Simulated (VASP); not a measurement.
# BeTe (F-43m) in VASP: single point with HF

Aim: the single point of BeTe with HF.

Program: VASP 6.6.1. These are calculated values, not measurements. Logs are shortened: lines on timing, memory, paths and dates and some standing lists are left out, and cuts for length are marked.

### Step 1. The cell of the first run

It takes space group F-43m (No. 216, cubic). Conventional cell: a = 5.605 Å, b = 5.605 Å, c = 5.605 Å, α = 90.00°, β = 90.00°, γ = 90.00°. Be (site symmetry -43m) has 4 Te at 2.43 Å within 3.2 Å. Within 3.2 Å of Te (site symmetry -43m) lie 4 Be at 2.43 Å.

### Step 2. Single point, HF

POSCAR

```
BeTe
1.0
    0.0000000000      2.8023799439      2.8023799439
    2.8023799439      0.0000000000      2.8023799439
    2.8023799439      2.8023799439      0.0000000000
Be Te
1 1
Direct
    0.0000000000      0.0000000000      0.0000000000
    0.2500000000      0.2500000000      0.2500000000
```

INCAR.step1

```
ALGO     = Normal         # electronic algorithm
EDIFF    = 1E-5           # SCF threshold, eV
ENCUT    = 520            # plane-wave cutoff, eV
GGA      = PE             # functional
GGA_COMPAT= False        
ISIF     = 2              # what is computed and relaxed
ISMEAR   = 0              # smearing method
LASPH    = True           # aspherical terms in the spheres
LCHARG   = False          # write CHGCAR
LREAL    = False          # projectors in reciprocal space
LWAVE    = True           # write WAVECAR
NBANDS   = 11             # bands
NELM     = 120            # most SCF steps
PREC     = Accurate       # precision mode
SIGMA    = 0.01           # smearing width, eV
```

INCAR.step2

```
AEXX     = 1.0            # exact-exchange fraction
AGGAC    = 0.0          
ALDAC    = 0.0          
ALGO     = Normal         # electronic algorithm
EDIFF    = 1E-6           # SCF threshold, eV
ENCUT    = 520            # plane-wave cutoff, eV
GGA      = PE             # functional
GGA_COMPAT= False        
ISIF     = 2              # what is computed and relaxed
ISMEAR   = 0              # smearing method
ISTART   = 1            
LASPH    = True           # aspherical terms in the spheres
LCHARG   = False          # write CHGCAR
LHFCALC  = True           # exact exchange
LREAL    = False          # projectors in reciprocal space
LWAVE    = False          # write WAVECAR
NBANDS   = 11             # bands
NELM     = 120            # most SCF steps
PREC     = Accurate       # precision mode
PRECFOCK = Normal       
SIGMA    = 0.01           # smearing width, eV
```

KPOINTS

```
k-points
0
Gamma
  6 6 6
```

Potentials or basis: VASP PAW PBE potentials, release 64 (Be, Te).

The run is started by

```bash
cat potpaw_PBE.64/Be/POTCAR potpaw_PBE.64/Te/POTCAR > POTCAR
cp INCAR.step1 INCAR
mpirun -np 1 vasp_std > vasp.out
cp INCAR.step2 INCAR
mpirun -np 1 vasp_std > vasp.out
```

OUTCAR:

```text
AEXX = 1.0
   EDIFF = 1E-6
   ENCUT = 520
   GGA = PE
   ISIF = 2
   ISMEAR = 0
   ISTART = 1
   LASPH = True
   LHFCALC = True
   LREAL = False
   NELM = 120
   PREC = Accurate
   PRECFOCK = Normal

 ion  position               nearest neighbor table
   1  0.000  0.000  0.000-   2 2.43   2 2.43   2 2.43   2 2.43
   2  0.250  0.250  0.250-   1 2.43   1 2.43   1 2.43   1 2.43

  LATTYP: Found a face centered cubic cell.
 ALAT       =     5.6047598878

  Lattice vectors:

 A1 = (   0.0000000000,   2.8023799439,   2.8023799439)
 A2 = (   2.8023799439,   0.0000000000,   2.8023799439)
 A3 = (   2.8023799439,   2.8023799439,   0.0000000000)

Analysis of symmetry for initial positions (statically):
=====================================================================
 Subroutine PRICEL returns:
 Original cell was already a primitive cell.

 Routine SETGRP: Setting up the symmetry group for a
 face centered cubic supercell.

 Subroutine GETGRP returns: Found 24 space group operations
 (whereof 24 operations were pure point group operations)
 out of a pool of 48 trial point group operations.

The static configuration has the point symmetry T_d .

Analysis of symmetry for dynamics (positions and initial velocities):
=====================================================================
 Subroutine PRICEL returns:
 Original cell was already a primitive cell.

 Routine SETGRP: Setting up the symmetry group for a
 face centered cubic supercell.

 Subroutine GETGRP returns: Found 24 space group operations
 (whereof 24 operations were pure point group operations)
 out of a pool of 48 trial point group operations.

The dynamic configuration has the point symmetry T_d .

 Subroutine INISYM returns: Found 24 space group operations
 (whereof 24 operations are pure point group operations),
 and found     1 'primitive' translations

----------------------------------------------------------------------------------------

                                     Primitive cell

  volume of cell :      44.0160

  direct lattice vectors                    reciprocal lattice vectors
     0.000000000  2.802379944  2.802379944    -0.178419775  0.178419775  0.178419775
     2.802379944  0.000000000  2.802379944     0.178419775 -0.178419775  0.178419775
     2.802379944  2.802379944  0.000000000     0.178419775  0.178419775 -0.178419775

  length of vectors
     3.963163724  3.963163724  3.963163724     0.309032116  0.309032116  0.309032116

  position of ions in fractional coordinates (direct lattice)
     0.000000000  0.000000000  0.000000000
     0.250000000  0.250000000  0.250000000

  ion indices of the primitive-cell ions
   primitive index   ion index
                 1           1
                 2           2

----------------------------------------------------------------------------------------

 KPOINTS: k-points

Automatic generation of k-mesh.
 Grid dimensions read from file:
 generate k-points for:    6    6    6

 Generating k-lattice:

  Cartesian coordinates                     Fractional coordinates (reciprocal lattice)
    -0.029736629  0.029736629  0.029736629     0.166666667  0.000000000  0.000000000
     0.029736629 -0.029736629  0.029736629     0.000000000  0.166666667  0.000000000
     0.029736629  0.029736629 -0.029736629     0.000000000  0.000000000  0.166666667

  Length of vectors
     0.051505353  0.051505353  0.051505353

  Shift w.r.t. Gamma in fractional coordinates (k-lattice)
     0.000000000  0.000000000  0.000000000

 Subroutine IBZKPT returns following result:
 ===========================================

 Found     16 irreducible k-points:

 Following reciprocal coordinates:
            Coordinates               Weight
  0.000000  0.000000  0.000000      1.000000
  0.166667  0.000000  0.000000      8.000000
  0.333333  0.000000  0.000000      8.000000
  0.500000  0.000000  0.000000      4.000000
  0.166667  0.166667  0.000000      6.000000
  0.333333  0.166667  0.000000     24.000000
[... 8 lines left out ...]
 -0.333333  0.333333  0.166667     24.000000
 -0.333333  0.500000  0.166667     12.000000
   k-points           NKPTS =     16   k-points in BZ     NKDIM =    216   number of bands    NBANDS=     11
   number of dos      NEDOS =    301   number of ions     NIONS =      2
   total plane-waves  NPLWV =  27000
   dimension x,y,z NGX =    30 NGY =   30 NGZ =   30
   dimension x,y,z NGXF=    60 NGYF=   60 NGZF=   60
   ions per type =               1   1
   NGX,Y,Z   is equivalent  to a cutoff of  12.58, 12.58, 12.58 a.u.
   NGXF,Y,Z  is equivalent  to a cutoff of  25.17, 25.17, 25.17 a.u.
 SYSTEM =  unknown system
   PREC   = accura    normal or accurate (medium, high low for compatibility)
   ISTART =      1    job   : 0-new  1-cont  2-samecut
   ICHARG =      0    charge: 1-file 2-atom 10-const
   ISPIN  =      1    spin polarized calculation?
   LNONCOLLINEAR =      F non collinear calculations
   LSORBIT =      F    spin-orbit coupling
   LASPH  =      T    aspherical Exc in radial PAW
   ENCUT  =  520.0 eV  38.22 Ry    6.18 a.u.   7.37  7.37  7.37*2*pi/ulx,y,z
   NELM   =    120;   NELMIN=  2; NELMDL=  0     # of ELM steps
   EDIFF  = 0.1E-05   stopping-criterion for ELM
   LREAL  =      F    real-space projection
   EDIFFG = 0.1E-04   stopping-criterion for IOM
   NSW    =      0    number of steps for IOM
   IBRION =     -1    ionic relax: 0-MD 1-quasi-New 2-CG
   NFREE  =      0    steps in history (QN), initial steepest desc. (CG)
   ISIF   =      2    stress and relaxation
   ISYM   =      3    0-nonsym 1-usesym 2-fastsym
   POTIM  = 0.5000    time-step for ionic-motion
   TEBEG  =    0.0;   TEEND  =   0.0 temperature during run
   PSTRESS=    0.0 pullay stress
   NELECT =       8.0000    total number of electrons
   NUPDOWN=      -1.0000    fix difference up-down
   EMIN   =  10.00;   EMAX   =-10.00  energy-range for DOS
   EFERMI =   0.00;   METHOD = LEGACY
   ISMEAR =     0;   SIGMA  =   0.01  broadening in eV -4-tet -1-fermi 0-gaus
   EFERMI_NEDOS =   21; number of points for ismear=-14 and -15
   IALGO  =     38    algorithm
   IMIX   =      1    mixing-type and parameters
     AMIX     =   0.40;   BMIX     =  1.00
     AMIX_MAG =   1.60;   BMIX_MAG =  1.00
  volume/ion in A,a.u.               =      22.01       148.52
  Fermi-wavevector in a.u.,A,eV,Ry     =   0.927330  1.752400 11.700216  0.859942
  Thomas-Fermi vector in A             =   2.053389
   LORBIT       =      0    0 simple, 1 ext, 2 COOP (PROOUT), +10 PAW based schemes
   GGA     = PE    functional components
   LHFCALC =     T    Hartree Fock is set to
   PRECFOCK=normal    Normal, Fast or Accurate (Low or Medium for compatibility)
   ENCUT4O =  -1.0   cutoff for four orbital integrals eV
   NKREDX  =     1    reduce k-point grid by
   NKREDY  =     1    reduce k-point grid by
   NKREDZ  =     1    reduce k-point grid by
   AEXX    =    1.0000 exact exchange contribution
   HFSCREEN=    0.0000 screening length (either q_TF or 0.3 A-1)
   HFSCREENC=   0.0000 screening length for correlation (either q_TF or 0.3 A-1)
   ENCUTFOCK=  -1.0 apply spherical cutoff to Coloumb kernel
   IVDW    =     0    specifies the selected vdW correction
   LEPSILON=     F    determine dielectric tensor
   LRPA    =     F    only Hartree local field effects (RPA)
 non-spin polarized calculation
 Gauss-broadening in eV      SIGMA  =   0.01
  energy-cutoff  :      520.00
  volume of cell :       44.02
 maximum number of plane-waves:      1243
 NGX is ok and might be reduce to    30

 number of electron       8.0000000 magnetization

 Free energy of the ion-electron system (eV)
  ---------------------------------------------------
  ext. energy  EPLUGINS =         0.00000000
  ---------------------------------------------------
  free energy    TOTEN  =       -14.54317328 eV

  energy without entropy =      -14.54317328  energy(sigma->0) =      -14.54317328

 E-fermi :   2.8203     XC(G=0):   0.0000

 val. band max:        2.7623573595   @ k =   0.0000   0.0000   0.0000
 cond. band min:      10.7504252372   @ k =   0.5000   0.5000   0.0000
 fundamental gap:      7.9880678776
 Fermi energy:         2.8203008144

 k-point     1 :       0.0000    0.0000    0.0000
  band No.  band energies     occupation
      1     -13.8030      2.00000
      2       2.7624      2.00000
      3       2.7624      2.00000
      4       2.7624      2.00000
      5      11.6328      0.00000
      6      13.3766      0.00000
      7      13.3766      0.00000
      8      13.3766      0.00000
      9      19.0164      0.00000
     10      20.8839      0.00000
     11      20.8839      0.00000

 k-point     2 :       0.1667    0.0000    0.0000
  band No.  band energies     occupation
      1     -13.4254      2.00000
      2       0.2084      2.00000
      3       2.3085      2.00000
      4       2.3085      2.00000
      5      12.1084      0.00000
      6      14.0594      0.00000
      7      14.0594      0.00000
      8      14.9910      0.00000
      9      19.5022      0.00000
     10      19.5022      0.00000
     11      19.5506      0.00000

 k-point     3 :       0.3333    0.0000    0.0000
  band No.  band energies     occupation
      1     -12.4553      2.00000
      2      -3.3518      2.00000
      3       1.5751      2.00000
      4       1.5751      2.00000
      5      11.8813      0.00000
      6      14.5657      0.00000
      7      14.5657      0.00000
      8      17.9132      0.00000
      9      18.9800      0.00000
     10      20.3162      0.00000
     11      20.3162      0.00000
[... 155 lines left out ...]
 k-point    15 :      -0.3333    0.3333    0.1667
  band No.  band energies     occupation
      1     -11.1831      2.00000
      2      -4.0259      2.00000
      3      -1.9171      2.00000
      4      -0.3583      2.00000
      5      13.8498      0.00000
      6      14.1989      0.00000
      7      16.9656      0.00000
      8      17.8263      0.00000
      9      19.2351      0.00000
     10      21.7041      0.00000
     11      23.7510      0.00000

 k-point    16 :      -0.3333    0.5000    0.1667
  band No.  band energies     occupation
      1     -10.9578      2.00000
      2      -4.0128      2.00000
      3      -1.7798      2.00000
      4      -1.2638      2.00000
      5      12.7996      0.00000
      6      13.9655      0.00000
      7      17.0034      0.00000
      8      18.5057      0.00000
      9      21.5392      0.00000
     10      22.6552      0.00000
     11      23.5519      0.00000

------------------------ aborting loop because EDIFF is reached ----------------------------------------

  FORCE on cell =-STRESS in cart. coord.  units (eV):
  Direction    XX          YY          ZZ          XY          YZ          ZX
  --------------------------------------------------------------------------------------
  -------------------------------------------------------------------------------------
  Total        0.8042591      0.8042591      0.8042591      0.0000000      0.0000000      0.0000000
  in kB       29.2749079     29.2749079     29.2749079      0.0000000      0.0000000      0.0000000
  external PRESSURE =      29.2749079 kB  Pullay stress =       0.0000000 kB

 VOLUME and BASIS-vectors are now :
 -----------------------------------------------------------------------------
  energy-cutoff  :      520.00
  volume of cell :       44.02
      direct lattice vectors                 reciprocal lattice vectors
     0.000000000  2.802379944  2.802379944    -0.178419775  0.178419775  0.178419775
     2.802379944  0.000000000  2.802379944     0.178419775 -0.178419775  0.178419775
     2.802379944  2.802379944  0.000000000     0.178419775  0.178419775 -0.178419775

 POSITION                                       TOTAL-FORCE (eV/Angst)
 -----------------------------------------------------------------------------------
      0.00000      0.00000      0.00000        -0.000000     -0.000000     -0.000000
      1.40119      1.40119      1.40119         0.000000      0.000000      0.000000
 -----------------------------------------------------------------------------------
    total drift:                               -0.000000      0.000000      0.000000

  FREE ENERGIE OF THE ION-ELECTRON SYSTEM (eV)
  ---------------------------------------------------
  free  energy   TOTEN  =       -14.5431732781 eV

  energy  without entropy=      -14.5431732781  energy(sigma->0) =      -14.54317328
```

Run time: 23 min. Hardware: 1 thread of Oxide Virtual Turin-like, shared host; peak memory 0.16 GiB.

Results:

- Free energy: -14.5432 eV
- Pressure: 2.9 GPa
- Band gap on the k mesh: 7.99 eV (least direct gap 8.87 eV)

Caveat: the PAW data sets were made with another functional, which shifts forces and pressure a little; spin-orbit coupling is left out, which moves the levels of the heavy elements. A k mesh can miss the band edges.
